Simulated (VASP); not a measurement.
Set up this calculation in VASP 6.6.1, as the native input.

```yaml
Task: single point
Functional: r2SCAN
Dispersion: rVV10
Potentials_or_basis: VASP PAW PBE potentials, release 64 (S, Mo_sv, O, Zr_sv, C)
Cutoff: 520 eV
k_mesh: 12 × 12 × 1
Occupations: gaussian, width 0.04 eV
Spin: no spin polarisation
Dipole_correction: yes
Further_INCAR_settings: ALGO = Normal; EDIFF = 1e-06; NBANDS = 43
```

Zr2MoCS2O2 (an interface model):

```xyz
8
Lattice="3.2341 0.0000 0.0000 -1.6171 2.8008 0.0000 0.0000 0.0000 25.9200" Properties=species:S:1:pos:R:3 pbc="T T T"
S     1.6171    0.9336    7.7143
S     1.6171    0.9336   10.7875
Mo    0.0000    1.8672    9.2510
O     0.0000    1.8672   13.6608
O     0.0000    0.0000   18.3517
Zr    0.0000    0.0000   14.5983
Zr    0.0000    1.8672   17.4113
C     1.6171    0.9336   16.0050
```

One way to write it, as run:

POSCAR

```
Zr2MoCS2O2
1.0
    3.2341236235      0.0000000000      0.0000000000
   -1.6170618117      2.8008332169      0.0000000000
    0.0000000000      0.0000000000     25.9200000000
S Mo O Zr C
2 1 2 2 1
Direct
    0.6666666667      0.3333333333      0.2976205182
    0.6666666667      0.3333333333      0.4161832195
    0.3333333333      0.6666666667      0.3569057718
    0.3333333333      0.6666666667      0.5270372786
    0.0000000000      0.0000000000      0.7080127021
    0.0000000000      0.0000000000      0.5632072180
    0.3333333333      0.6666666667      0.6717338601
    0.6666666667      0.3333333333      0.6174784439
```

INCAR.step1

```
SYSTEM = Zr2MoCS2O2
PREC = Accurate
ENCUT = 520
ISMEAR = 0
SIGMA = 0.04
LREAL = .False.
LASPH = .True.
NELM = 100
LDIPOL = .True.
IDIPOL = 3
DIPOL = 0.5 0.5 0.520
NBANDS = 43
GGA = PE
ALGO = Normal
EDIFF = 1E-4
LWAVE = .True.
LCHARG = .False.
```

INCAR.step2

```
SYSTEM = Zr2MoCS2O2
PREC = Accurate
ENCUT = 520
EDIFF = 1E-6
ISMEAR = 0
SIGMA = 0.04
LREAL = .False.
LASPH = .True.
NELM = 100
ALGO = Normal
ISIF = 2
LWAVE = .False.
LCHARG = .False.
LDIPOL = .True.
IDIPOL = 3
DIPOL = 0.5 0.5 0.520
METAGGA = R2SCAN
LMIXTAU = .True.
LUSE_VDW = .True.
IVDW_NL = 2
BPARAM = 11.95
CPARAM = 0.0093
NBANDS = 43
ISTART = 1
```

KPOINTS

```
regular mesh
0
Gamma
  12 12 1
  0 0 0
```

Potentials or basis: VASP PAW PBE potentials, release 64 (S, Mo_sv, O, Zr_sv, C).

Command:

```sh
$ cat potpaw_PBE.64/S/POTCAR potpaw_PBE.64/Mo_sv/POTCAR potpaw_PBE.64/O/POTCAR potpaw_PBE.64/Zr_sv/POTCAR potpaw_PBE.64/C/POTCAR > POTCAR
$ cp INCAR.step1 INCAR
$ mpirun -np 1 vasp_std > vasp.out
$ cp INCAR.step2 INCAR
$ mpirun -np 1 vasp_std > vasp.out
```

It gave:

| Property | Result |
| --- | --- |
| Largest force | 0.047 eV/Å |
| Band gap on the k mesh | 1.00 eV (least direct gap 1.60 eV) |

Caveat: the PAW data sets were made with another functional, which shifts forces and pressure a little.

Run time: 18 min on 1 thread of Intel(R) Xeon(R) 6975P-C (Granite Rapids), with other jobs on the host, peak memory 0.91 GiB.
